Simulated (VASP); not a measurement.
# NaLaTe2 (I4_1/amd) in VASP: a series of runs

Runs on NaLaTe2. Level: PBE. Tasks: single point.

Everything below comes from runs of VASP 6.6.1. Logs are shortened: lines on timing, memory, paths and dates and some standing lists are left out, and cuts for length are marked.

### Step 1. The cell of the first run

It takes space group I4_1/amd (No. 141, tetragonal). The conventional cell has a = 6.469 Å, b = 6.469 Å, c = 13.292 Å, α = 90.00°, β = 90.00°, γ = 90.00°. Within 4.3 Å of Na (site symmetry -4m2) lie 6 Te at 3.24 to 3.43 Å. Te (site symmetry 2mm) has 3 La at 3.22 to 3.24 Å and 3 Na at 3.24 to 3.43 Å within 4.2 Å. La (site symmetry -4m2) has 6 Te at 3.22 to 3.24 Å within 4.2 Å.

### Step 2. Single point, PBE

Contents of INCAR:

```
PREC = Accurate
ENCUT = 520
EDIFF = 1E-7
ISMEAR = -1
SIGMA = 0.02
LREAL = False
LASPH = True
NELM = 100
ALGO = Normal
ISIF = 2
LWAVE = False
LCHARG = True
GGA = PE
LELF = True
LVHAR = True
NBANDS = 40
```

Contents of KPOINTS:

```
regular mesh
0
Gamma
  6 6 6
```

Contents of POSCAR:

```
NaLaTe2
1.0
   -3.2345426656      3.2345426656      6.6458039328
    3.2345426656     -3.2345426656      6.6458039328
    3.2345426656      3.2345426656     -6.6458039328
Na Te La
2 4 2
Direct
    0.7500000000      0.2500000000      0.5000000000
    0.0000000000      0.0000000000      0.0000000000
    0.4922275818     -0.0077724182      0.5000000000
    0.7422275818      0.7422275818      0.0000000000
    0.0077724182      0.5077724182      0.5000000000
    0.2577724182      0.2577724182      0.0000000000
    0.2500000000      0.7500000000      0.5000000000
    0.5000000000      0.5000000000      0.0000000000
```

Potentials or basis: VASP PAW PBE potentials, release 64 (Na_pv, Te, La).

The run is started by

```console
cat potpaw_PBE.64/Na_pv/POTCAR potpaw_PBE.64/Te/POTCAR potpaw_PBE.64/La/POTCAR > POTCAR
mpirun -np 1 vasp_std > vasp.out
```

OUTCAR:

```text
PREC = Accurate
   ENCUT = 520
   EDIFF = 1E-7
   ISMEAR = -1
   LREAL = False
   LASPH = True
   NELM = 100
   ISIF = 2
   GGA = PE

 ion  position               nearest neighbor table
   1  0.750  0.250  0.500-   6 3.24   4 3.24   6 3.24   4 3.24
   2  0.000  0.000  0.000-   5 3.24   3 3.24   5 3.24   3 3.24
   3  0.492  0.992  0.500-   7 3.22   8 3.24   2 3.24   2 3.24   8 3.24
   4  0.742  0.742  0.000-   8 3.22   1 3.24   7 3.24   1 3.24   7 3.24
   5  0.008  0.508  0.500-   7 3.22   2 3.24   8 3.24   2 3.24   8 3.24
   6  0.258  0.258  0.000-   8 3.22   7 3.24   1 3.24   7 3.24   1 3.24
   7  0.250  0.750  0.500-   3 3.22   5 3.22   4 3.24   6 3.24   6 3.24   4 3.24
   8  0.500  0.500  0.000-   4 3.22   6 3.22   5 3.24   3 3.24   5 3.24   3 3.24

  LATTYP: Found a body centered tetragonal cell.
 ALAT       =     6.4690853312
 C/A-ratio  =     2.0546348031

  Lattice vectors:

 A1 = (  -3.2345426656,   3.2345426656,   6.6458039328)
 A2 = (   3.2345426656,  -3.2345426656,   6.6458039328)
 A3 = (   3.2345426656,   3.2345426656,  -6.6458039328)

Analysis of symmetry for initial positions (statically):
=====================================================================
 Subroutine PRICEL returns:
 Original cell was already a primitive cell.

 Routine SETGRP: Setting up the symmetry group for a
 body centered tetragonal supercell.

 Subroutine GETGRP returns: Found 16 space group operations
 (whereof  8 operations were pure point group operations)
 out of a pool of 16 trial point group operations.

The static configuration has the point symmetry D_2d.
 The point group associated with its full space group is D_4h.

Analysis of symmetry for dynamics (positions and initial velocities):
=====================================================================
 Subroutine PRICEL returns:
 Original cell was already a primitive cell.

 Routine SETGRP: Setting up the symmetry group for a
 body centered tetragonal supercell.

 Subroutine GETGRP returns: Found 16 space group operations
 (whereof  8 operations were pure point group operations)
 out of a pool of 16 trial point group operations.

The dynamic configuration has the point symmetry D_2d.
 The point group associated with its full space group is D_4h.

 Subroutine INISYM returns: Found 16 space group operations
 (whereof  8 operations are pure point group operations),
 and found     1 'primitive' translations

[... 112 lines left out ...]
   ISIF   =      2    stress and relaxation
   ISYM   =      2    0-nonsym 1-usesym 2-fastsym
   POTIM  = 0.5000    time-step for ionic-motion
   TEBEG  =    0.0;   TEEND  =   0.0 temperature during run
   PSTRESS=    0.0 pullay stress
   NELECT =      60.0000    total number of electrons
   NUPDOWN=      -1.0000    fix difference up-down
   EMIN   =  10.00;   EMAX   =-10.00  energy-range for DOS
   EFERMI =   0.00;   METHOD = LEGACY
   ISMEAR =    -1;   SIGMA  =   0.02  broadening in eV -4-tet -1-fermi 0-gaus
   EFERMI_NEDOS =   21; number of points for ismear=-14 and -15
   IALGO  =     38    algorithm
   IMIX   =      4    mixing-type and parameters
     AMIX     =   0.40;   BMIX     =  1.00
     AMIX_MAG =   1.60;   BMIX_MAG =  1.00
  volume/ion in A,a.u.               =      34.77       234.61
  Fermi-wavevector in a.u.,A,eV,Ry     =   0.981855  1.855437 13.116558  0.964040
  Thomas-Fermi vector in A             =   2.112894
   LORBIT       =      0    0 simple, 1 ext, 2 COOP (PROOUT), +10 PAW based schemes
   GGA     = PE    functional components
   LHFCALC =     F    Hartree Fock is set to
   AEXX    =    0.0000 exact exchange contribution
   IVDW    =     0    specifies the selected vdW correction
   LEPSILON=     F    determine dielectric tensor
   LRPA    =     F    only Hartree local field effects (RPA)
 non-spin polarized calculation
  energy-cutoff  :      520.00
  volume of cell :      278.12
 maximum number of plane-waves:      7512
   NGX = 29   NGY = 29   NGZ = 29

 number of electron      60.0000007 magnetization

 Free energy of the ion-electron system (eV)
  ---------------------------------------------------
  ext. energy  EPLUGINS =         0.00000000
  ---------------------------------------------------
  free energy    TOTEN  =       -36.12863484 eV

  energy without entropy =      -36.12863484  energy(sigma->0) =      -36.12863484

 E-fermi :   4.3124     XC(G=0):  -8.4937

 val. band max:        3.8407830151   @ k =   0.0000   0.0000   0.0000
 cond. band min:       5.2872687511   @ k =   0.0000   0.0000   0.0000
 fundamental gap:      1.4464857361
 Fermi energy:         4.3124456467

 k-point     1 :       0.0000    0.0000    0.0000
  band No.  band energies     occupation
      1     -28.4241      2.00000
      2     -28.4130      2.00000
      3     -19.3295      2.00000
      4     -19.3279      2.00000
      5     -19.3187      2.00000
      6     -19.3187      2.00000
[... 1021 lines left out ...]
     39       6.4730      0.00000
     40       6.5034      0.00000

 [... further k-points ...]

------------------------ aborting loop because EDIFF is reached ----------------------------------------

  FORCE on cell =-STRESS in cart. coord.  units (eV):
  Direction    XX          YY          ZZ          XY          YZ          ZX
  --------------------------------------------------------------------------------------
  -------------------------------------------------------------------------------------
  Total        0.1913751      0.1913751      0.2105524      0.0000000      0.0000000      0.0000000
  in kB        1.1024598      1.1024598      1.2129350      0.0000000      0.0000000      0.0000000
  external PRESSURE =       1.1392849 kB  Pullay stress =       0.0000000 kB

 VOLUME and BASIS-vectors are now :
 -----------------------------------------------------------------------------
  energy-cutoff  :      520.00
  volume of cell :      278.12
      direct lattice vectors                 reciprocal lattice vectors
    -3.234542666  3.234542666  6.645803933     0.000000000  0.154581359  0.075235443
     3.234542666 -3.234542666  6.645803933     0.154581359  0.000000000  0.075235443
     3.234542666  3.234542666 -6.645803933     0.154581359  0.154581359  0.000000000

 POSITION                                       TOTAL-FORCE (eV/Angst)
 -----------------------------------------------------------------------------------
     -0.00000      3.23454      3.32290        -0.000000     -0.000000     -0.000000
      0.00000      0.00000      0.00000        -0.000000     -0.000000     -0.000000
      3.23454     -0.00000      6.54250         0.000000      0.000000     -0.022241
      0.00000      0.00000      9.86540         0.000000      0.000000     -0.022241
      3.23454      0.00000      0.10331        -0.000000     -0.000000      0.022241
      0.00000      0.00000      3.42621         0.000000      0.000000      0.022241
      3.23454     -0.00000      3.32290        -0.000000     -0.000000     -0.000000
      0.00000      0.00000      6.64580        -0.000000     -0.000000     -0.000000
 -----------------------------------------------------------------------------------
    total drift:                               -0.000000     -0.000000      0.000000

  FREE ENERGIE OF THE ION-ELECTRON SYSTEM (eV)
  ---------------------------------------------------
  free  energy   TOTEN  =       -36.1286348376 eV

  energy  without entropy=      -36.1286348376  energy(sigma->0) =      -36.12863484
```

OSZICAR:

```text
N       E                     dE             d eps       ncg     rms          rms(c)
DAV:   1     0.635164032499E+03    0.63516E+03   -0.22764E+04  2400   0.164E+03
DAV:   2     0.948368296814E+02   -0.54033E+03   -0.51473E+03  3120   0.364E+02
DAV:   3    -0.263546001521E+02   -0.12119E+03   -0.11743E+03  3672   0.193E+02
DAV:   4    -0.355173518196E+02   -0.91628E+01   -0.90960E+01  3936   0.499E+01
DAV:   5    -0.364161040652E+02   -0.89875E+00   -0.89778E+00  4616   0.145E+01    0.622E+00
DAV:   6    -0.361658800889E+02    0.25022E+00   -0.17558E+00  4024   0.537E+00    0.391E+00
DAV:   7    -0.361136112202E+02    0.52269E-01   -0.70088E-01  3896   0.416E+00    0.133E+00
DAV:   8    -0.361284614614E+02   -0.14850E-01   -0.58324E-02  4304   0.155E+00    0.503E-01
DAV:   9    -0.361283790496E+02    0.82412E-04   -0.57061E-03  4000   0.435E-01    0.286E-01
DAV:  10    -0.361285032095E+02   -0.12416E-03   -0.18224E-03  4232   0.219E-01    0.668E-02
DAV:  11    -0.361286275334E+02   -0.12432E-03   -0.32140E-04  4152   0.960E-02    0.495E-02
DAV:  12    -0.361286342540E+02   -0.67205E-05   -0.36412E-05  4400   0.377E-02    0.810E-03
DAV:  13    -0.361286347612E+02   -0.50723E-06   -0.40736E-06  4112   0.129E-02    0.290E-03
DAV:  14    -0.361286348376E+02   -0.76392E-07   -0.49695E-07  3512   0.485E-03
   1 F= -.36128635E+02 E0= -.36128635E+02  d E =-.106582E-11
```

stdout:

```text
POSCAR found type information on POSCAR NaTeLa
 POSCAR found :  3 types and       8 ions
 scaLAPACK will be used
 LDA part: xc-table for (Slater+PW92), standard interpolation
 POSCAR, INCAR and KPOINTS ok, starting setup
 FFT: planning ... GRIDC
 FFT: planning ... GRID_SOFT
 FFT: planning ... GRID
 WAVECAR not read
 entering main loop
```

Run time: 10 min. Hardware: 1 thread of Intel Xeon (Emerald Rapids), shared host; peak memory 0.71 GiB.

Results:

| Item | Value |
| --- | --- |
| Free energy | -36.1286 eV |
| Pressure | 0.1 GPa |
| Largest force | 0.022 eV/Å |
| Band gap on the k mesh | 1.45 eV |

Forces on the atoms (eV/Å):
```
Na   0.000  0.000  0.000
Na   0.000  0.000  0.000
Te   0.000  0.000 -0.022
Te   0.000  0.000 -0.022
Te   0.000  0.000  0.022
Te   0.000  0.000  0.022
La   0.000  0.000  0.000
La   0.000  0.000  0.000
```

Caveat: spin-orbit coupling is left out, which moves the levels of the heavy elements. A k mesh can miss the band edges.

### Step 3. Single point, PBE

This run uses another cell than the first one, of 34.99 Å³/atom.

Contents of INCAR:

```
SYSTEM = NaLaTe2
PREC = Accurate ; ENCUT = 520
EDIFF = 1E-6 ; ISMEAR = -1
SIGMA = 0.02 ; LREAL = .False.
LASPH = .True. ; NELM = 80
ALGO = Normal ; ISIF = 2
LWAVE = .False. ; LCHARG = .True.
GGA = PE ; LELF = .True.
LVHAR = .True. ; NBANDS = 40
```

Contents of KPOINTS:

```
Automatic mesh
0
Gamma
  6 6 6
  0 0 0
```

Contents of POSCAR:

```
NaLaTe2
1.0
   -3.2366042760      3.2366042760      6.6808695619
    3.2366042760     -3.2366042760      6.6808695619
    3.2366042760      3.2366042760     -6.6808695619
Na Te La
2 4 2
Direct
    0.7500000000      0.2500000000      0.5000000000
    0.0000000000      0.0000000000      0.0000000000
    0.4910411175     -0.0089588825      0.5000000000
    0.7410411175      0.7410411175      0.0000000000
    0.0089588825      0.5089588825      0.5000000000
    0.2589588825      0.2589588825      0.0000000000
    0.2500000000      0.7500000000      0.5000000000
    0.5000000000      0.5000000000      0.0000000000
```

Potentials or basis: VASP PAW PBE potentials, release 64 (Na_pv, Te, La).

The run is started by

```console
cat potpaw_PBE.64/Na_pv/POTCAR potpaw_PBE.64/Te/POTCAR potpaw_PBE.64/La/POTCAR > POTCAR
mpirun -np 1 vasp_std > vasp.out
```

It took 10 min on 1 thread of Intel Xeon (Emerald Rapids), shared host; peak memory 0.7 GiB.

It converged, with:

* Free energy: -36.1301 eV
* Pressure: 0.0 GPa
* Largest force: 0.004 eV/Å
* Band gap on the k mesh: 1.46 eV

Forces in eV/Å, atoms in the order of the input:
```
Na   0.000  0.000  0.000
Na   0.000  0.000  0.000
Te   0.000  0.000 -0.004
Te   0.000  0.000 -0.004
Te   0.000  0.000  0.004
Te   0.000  0.000  0.004
La   0.000  0.000  0.000
La   0.000  0.000  0.000
```

Levels at points of the mesh, in eV from the valence-band top:
| k point | band 28 | band 29 | band 30 | band 31 | band 32 | band 33 |
| --- | --- | --- | --- | --- | --- | --- |
| (0.00, 0.00, 0.00) | -0.05 | -0.05 | 0.00 | 1.46 | 2.12 | 2.12 |
| (0.50, 0.00, 0.00) | -0.51 | -0.49 | -0.22 | 1.96 | 2.38 | 2.40 |
| (0.50, 0.50, 0.00) | -1.11 | -0.01 | -0.01 | 2.39 | 2.39 | 2.43 |
| (0.50, 0.50, 0.50) | -0.61 | -0.36 | -0.36 | 1.62 | 1.62 | 1.91 |

Caveat: spin-orbit coupling is left out, which moves the levels of the heavy elements. A k mesh can miss the band edges.
